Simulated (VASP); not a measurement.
# Be4ZnSe (F-43m) in VASP: relaxation of cell and atoms with PBE

Aim: the relaxation of cell and atoms of Be4ZnSe with PBE.

Everything below comes from runs of VASP 6.6.1. Logs are shortened: lines on timing, memory, paths and dates and some standing lists are left out, and cuts for length are marked.

### 1 The cell of the first run

Symmetry: F-43m, No. 216, cubic system. Conventional cell: a = 6.895 Å, b = 6.895 Å, c = 6.895 Å, α = 90.00°, β = 90.00°, γ = 90.00°. Within 3.2 Å of Be (site symmetry 3m) lie 6 Be at 2.44 Å and 3 Zn at 2.86 Å and 3 Se at 2.86 Å. Zn (site symmetry -43m) has 12 Be at 2.86 Å and 4 Se at 2.99 Å within 3.8 Å. Se (site symmetry -43m) has 12 Be at 2.86 Å and 4 Zn at 2.99 Å within 3.8 Å.

The cell was generated, and may not be a known phase.

### 2 Relaxation of cell and atoms, PBE

INCAR

```
SYSTEM = Be4ZnSe
PREC     = Accurate       ! precision mode
ENCUT    = 600            ! plane-wave cutoff, eV
EDIFF    = 1E-7           ! SCF threshold, eV
ISMEAR   = 0              ! smearing method
SIGMA    = 0.2            ! smearing width, eV
LREAL    = .False.        ! projectors in reciprocal space
LASPH    = .True.         ! aspherical terms in the spheres
NELM     = 120            ! most SCF steps
ALGO     = Normal         ! electronic algorithm
ISIF     = 3              ! what is computed and relaxed
LWAVE    = .False.        ! write WAVECAR
LCHARG   = .False.        ! write CHGCAR
GGA      = PE             ! functional
IBRION   = 2              ! ionic algorithm
NSW      = 36             ! ionic steps
EDIFFG   = -0.08          ! ionic threshold
GGA_COMPAT= .False.      
NELMIN   = 4
```

KPOINTS

```
Automatic mesh
0
Gamma
  4 4 4
  0 0 0
```

POSCAR

```
Be4ZnSe
1.0
    0.0000000000      3.4477166000      3.4477166000
    3.4477166000      0.0000000000      3.4477166000
    3.4477166000      3.4477166000      0.0000000000
Be Zn Se
4 1 1
Direct
    0.8747400000      0.3750866700      0.3750866700
    0.3750866700      0.3750866700      0.3750866700
    0.3750866700      0.8747400000      0.3750866700
    0.3750866700      0.3750866700      0.8747400000
    0.7500000000      0.7500000000      0.7500000000
    0.0000000000      0.0000000000      0.0000000000
```

Potentials or basis: VASP PAW PBE potentials, release 64 (Be, Zn, Se).

Command:

```bash
$ cat potpaw_PBE.64/Be/POTCAR potpaw_PBE.64/Zn/POTCAR potpaw_PBE.64/Se/POTCAR > POTCAR
$ mpirun -np 1 vasp_std > vasp.out
```

OUTCAR:

```text
SYSTEM = Be4ZnSe
   PREC = Accurate
   ENCUT = 600
   EDIFF = 1E-7
   ISMEAR = 0
   LREAL = .False.
   LASPH = .True.
   NELM = 120
   ISIF = 3
   GGA = PE
   IBRION = 2
   NSW = 36
   EDIFFG = -0.08
   NELMIN = 4

 ion  position               nearest neighbor table
   1  0.875  0.375  0.375-
   2  0.375  0.375  0.375-
   3  0.375  0.875  0.375-
   4  0.375  0.375  0.875-
   5  0.750  0.750  0.750-
   6  0.000  0.000  0.000-

  LATTYP: Found a face centered cubic cell.
 ALAT       =     6.8954332000

  Lattice vectors:

 A1 = (   0.0000000000,   3.4477166000,   3.4477166000)
 A2 = (   3.4477166000,   0.0000000000,   3.4477166000)
 A3 = (   3.4477166000,   3.4477166000,   0.0000000000)

Analysis of symmetry for initial positions (statically):
=====================================================================
 Subroutine PRICEL returns:
 Original cell was already a primitive cell.

 Routine SETGRP: Setting up the symmetry group for a
 face centered cubic supercell.

 Subroutine GETGRP returns: Found 24 space group operations
 (whereof 24 operations were pure point group operations)
 out of a pool of 48 trial point group operations.

The static configuration has the point symmetry T_d .

Analysis of symmetry for dynamics (positions and initial velocities):
=====================================================================
 Subroutine PRICEL returns:
 Original cell was already a primitive cell.

 Routine SETGRP: Setting up the symmetry group for a
 face centered cubic supercell.

 Subroutine GETGRP returns: Found 24 space group operations
 (whereof 24 operations were pure point group operations)
 out of a pool of 48 trial point group operations.

The dynamic configuration has the point symmetry T_d .

 Subroutine INISYM returns: Found 24 space group operations
 (whereof 24 operations are pure point group operations),
 and found     1 'primitive' translations

----------------------------------------------------------------------------------------

                                     Primitive cell

  volume of cell :      81.9643

  direct lattice vectors                    reciprocal lattice vectors
     0.000000000  3.447716600  3.447716600    -0.145023521  0.145023521  0.145023521
     3.447716600  0.000000000  3.447716600     0.145023521 -0.145023521  0.145023521
     3.447716600  3.447716600  0.000000000     0.145023521  0.145023521 -0.145023521

  length of vectors
     4.875807575  4.875807575  4.875807575     0.251188106  0.251188106  0.251188106

  position of ions in fractional coordinates (direct lattice)
     0.874740000  0.375086670  0.375086670
     0.375086670  0.375086670  0.375086670
     0.375086670  0.874740000  0.375086670
     0.375086670  0.375086670  0.874740000
     0.750000000  0.750000000  0.750000000
     0.000000000  0.000000000  0.000000000

  ion indices of the primitive-cell ions
   primitive index   ion index
                 1           1
                 2           2
                 3           3
                 4           4
                 5           5
                 6           6

----------------------------------------------------------------------------------------

 KPOINTS: Automatic mesh

Automatic generation of k-mesh.
 Grid dimensions read from file:
 generate k-points for:    4    4    4

 Generating k-lattice:

  Cartesian coordinates                     Fractional coordinates (reciprocal lattice)
    -0.036255880  0.036255880  0.036255880     0.250000000  0.000000000  0.000000000
     0.036255880 -0.036255880  0.036255880     0.000000000  0.250000000  0.000000000
     0.036255880  0.036255880 -0.036255880     0.000000000  0.000000000  0.250000000

  Length of vectors
     0.062797027  0.062797027  0.062797027

  Shift w.r.t. Gamma in fractional coordinates (k-lattice)
     0.000000000  0.000000000  0.000000000

 Subroutine IBZKPT returns following result:
 ===========================================

 Found      8 irreducible k-points:

 Following reciprocal coordinates:
            Coordinates               Weight
  0.000000  0.000000  0.000000      1.000000
  0.250000  0.000000  0.000000      8.000000
  0.500000  0.000000  0.000000      4.000000
  0.250000  0.250000  0.000000      6.000000
  0.500000  0.250000  0.000000     24.000000
 -0.250000  0.250000  0.000000     12.000000
  0.500000  0.500000  0.000000      3.000000
 -0.250000  0.500000  0.250000      6.000000
   k-points           NKPTS =      8   k-points in BZ     NKDIM =      8   number of bands    NBANDS=     17
   number of dos      NEDOS =    301   number of ions     NIONS =      6
   total plane-waves  NPLWV =  64000
   dimension x,y,z NGX =    40 NGY =   40 NGZ =   40
   dimension x,y,z NGXF=    80 NGYF=   80 NGZF=   80
   ions per type =               4   1   1
   NGX,Y,Z   is equivalent  to a cutoff of  13.64, 13.64, 13.64 a.u.
   NGXF,Y,Z  is equivalent  to a cutoff of  27.28, 27.28, 27.28 a.u.
 SYSTEM =  Be4ZnSe
   PREC   = accura    normal or accurate (medium, high low for compatibility)
   ISTART =      0    job   : 0-new  1-cont  2-samecut
   ICHARG =      2    charge: 1-file 2-atom 10-const
   ISPIN  =      1    spin polarized calculation?
   LNONCOLLINEAR =      F non collinear calculations
   LSORBIT =      F    spin-orbit coupling
   LASPH  =      T    aspherical Exc in radial PAW
   ENCUT  =  600.0 eV  44.10 Ry    6.64 a.u.   9.74  9.74  9.74*2*pi/ulx,y,z
   NELM   =    120;   NELMIN=  4; NELMDL= -5     # of ELM steps
   EDIFF  = 0.1E-06   stopping-criterion for ELM
   LREAL  =      F    real-space projection
   EDIFFG = -.8E-01   stopping-criterion for IOM
   NSW    =     36    number of steps for IOM
   IBRION =      2    ionic relax: 0-MD 1-quasi-New 2-CG
   NFREE  =      1    steps in history (QN), initial steepest desc. (CG)
   ISIF   =      3    stress and relaxation
   ISYM   =      2    0-nonsym 1-usesym 2-fastsym
   POTIM  = 0.5000    time-step for ionic-motion
   TEBEG  =    0.0;   TEEND  =   0.0 temperature during run
   PSTRESS=    0.0 pullay stress
   NELECT =      26.0000    total number of electrons
   NUPDOWN=      -1.0000    fix difference up-down
   EMIN   =  10.00;   EMAX   =-10.00  energy-range for DOS
   EFERMI =   0.00;   METHOD = LEGACY
   ISMEAR =     0;   SIGMA  =   0.20  broadening in eV -4-tet -1-fermi 0-gaus
   EFERMI_NEDOS =   21; number of points for ismear=-14 and -15
   IALGO  =     38    algorithm
   IMIX   =      4    mixing-type and parameters
     AMIX     =   0.40;   BMIX     =  1.00
     AMIX_MAG =   1.60;   BMIX_MAG =  1.00
  volume/ion in A,a.u.               =      13.66        92.19
  Fermi-wavevector in a.u.,A,eV,Ry     =   1.116497  2.109874 16.960567  1.246566
  Thomas-Fermi vector in A             =   2.253112
   LORBIT       =      0    0 simple, 1 ext, 2 COOP (PROOUT), +10 PAW based schemes
   GGA     = PE    functional components
   LHFCALC =     F    Hartree Fock is set to
   AEXX    =    0.0000 exact exchange contribution
   IVDW    =     0    specifies the selected vdW correction
   LEPSILON=     F    determine dielectric tensor
   LRPA    =     F    only Hartree local field effects (RPA)
 conjugate gradient relaxation of ions
 non-spin polarized calculation
 Gauss-broadening in eV      SIGMA  =   0.20
  energy-cutoff  :      600.00
  volume of cell :       81.96
 maximum number of plane-waves:      2764
 NGX is ok and might be reduce to    40
   NGX = 19   NGY = 19   NGZ = 19

--------------------------------------- Ionic step        1  -------------------------------------------

 number of electron      26.0000012 magnetization

 Free energy of the ion-electron system (eV)
  ---------------------------------------------------
  ext. energy  EPLUGINS =         0.00000000
  ---------------------------------------------------
  free energy    TOTEN  =       -16.80516031 eV

  energy without entropy =      -16.77912212  energy(sigma->0) =      -16.79214121

------------------------ aborting loop because EDIFF is reached ----------------------------------------

  FORCE on cell =-STRESS in cart. coord.  units (eV):
  Direction    XX          YY          ZZ          XY          YZ          ZX
  --------------------------------------------------------------------------------------
  -------------------------------------------------------------------------------------
  Total       -5.9117877     -5.9117877     -5.9117877      0.0000000     -0.0000000      0.0000000
  in kB     -115.5592554   -115.5592554   -115.5592554      0.0000000     -0.0000000      0.0000000
  external PRESSURE =    -115.5592554 kB  Pullay stress =       0.0000000 kB
[... 145 lines left out ...]
  energy  without entropy=      -17.3435577418  energy(sigma->0) =      -17.35484749

--------------------------------------- Ionic step        5  -------------------------------------------

 number of electron      26.0000009 magnetization

 Free energy of the ion-electron system (eV)
  ---------------------------------------------------
  ext. energy  EPLUGINS =         0.00000000
  ---------------------------------------------------
  free energy    TOTEN  =       -17.36821728 eV

  energy without entropy =      -17.34521920  energy(sigma->0) =      -17.35671824

 E-fermi :   6.4863     XC(G=0): -10.7908

 val. band max:        5.9636130210   @ k =   0.5000   0.2500   0.0000
 cond. band min:       6.6028055217   @ k =   0.5000   0.0000   0.0000
 fundamental gap:      0.6391925007
 Fermi energy:         6.4862941158

 k-point     1 :       0.0000    0.0000    0.0000
  band No.  band energies     occupation
      1      -9.2612      2.00000
      2      -1.6650      2.00000
      3      -1.6650      2.00000
      4      -1.6650      2.00000
      5      -1.4191      2.00000
      6      -1.4191      2.00000
[... 9 lines left out ...]
     16       6.8873      0.00457
     17       7.5754      0.00000
[... 171 lines left out ...]
  FREE ENERGIE OF THE ION-ELECTRON SYSTEM (eV)
  ---------------------------------------------------
  free  energy   TOTEN  =       -17.3682172767 eV

  energy  without entropy=      -17.3452191961  energy(sigma->0) =      -17.35671824

 reached required accuracy - stopping structural energy minimisation
```

Run time: 36 s. Hardware: 1 thread of Intel Xeon 6975P-C (Granite Rapids), shared host; peak memory 0.25 GiB.

What came out:

| Quantity | Value |
| --- | --- |
| Free energy | -17.3682 eV |
| Relaxed volume | 11.46 Å³/atom |
| Relaxed cell | a = 4.599 Å, b = 4.599 Å, c = 4.599 Å, α = 60.00°, β = 60.00°, γ = 60.00° |
| Space group after relaxing (to 0.1 Å) | F-43m (No. 216) |
| Energy gained by relaxing | 93.8 meV/atom |
| Ionic steps | 5 |
| Pressure after relaxing | 0.3 GPa |
| Largest force after relaxing | 0.042 eV/Å |
| Band gap on the k mesh | zero (bands 13 and 14 overlap by 2.93 eV) |

Forces in eV/Å, atoms in the order of the input:
```
Be   0.024 -0.024 -0.024
Be   0.024  0.024  0.024
Be  -0.024  0.024 -0.024
Be  -0.024 -0.024  0.024
Zn   0.000  0.000  0.000
Se   0.000  0.000  0.000
```

The path:
| step | energy change (eV) | largest force (eV/Å) | pressure (GPa) | volume (Å³) |
| --- | --- | --- | --- | --- |
| 1 | 0.0000 | 0.3077 | -11.56 | 81.96 |
| 2 | -0.5447 | 0.1681 | -2.44 | 70.82 |
| 3 | -0.5610 | 0.1248 | -0.04 | 68.96 |
| 4 | -0.5610 | 0.1186 | 0.30 | 68.71 |
| 5 | -0.5631 | 0.0415 | 0.28 | 68.76 |

Final structure:
```yaml
crystal:
  lattice:
    - [0.00000, 3.25170, 3.25170]
    - [3.25170, 0.00000, 3.25170]
    - [3.25170, 3.25170, 0.00000]
  atoms:
    - { symbol: Be, position: [0.86857, 0.37714, 0.37714] }
    - { symbol: Be, position: [0.37714, 0.37714, 0.37714] }
    - { symbol: Be, position: [0.37714, 0.86857, 0.37714] }
    - { symbol: Be, position: [0.37714, 0.37714, 0.86857] }
    - { symbol: Zn, position: [0.75000, 0.75000, 0.75000] }
    - { symbol: Se, position: [0.00000, 0.00000, 0.00000] }
```

Caveat: the k points lie up to 0.42 Å⁻¹ apart in the final cell, too coarse for converged energies and pressures of a metal; the volume moved by over 15 % at a fixed basis, so the end points are rough; the relaxation stopped at a loose force limit of 0.08 eV/Å, so its end isn't a converged minimum.

The gap in the log of VASP goes by the Fermi energy; the results here count the filled bands.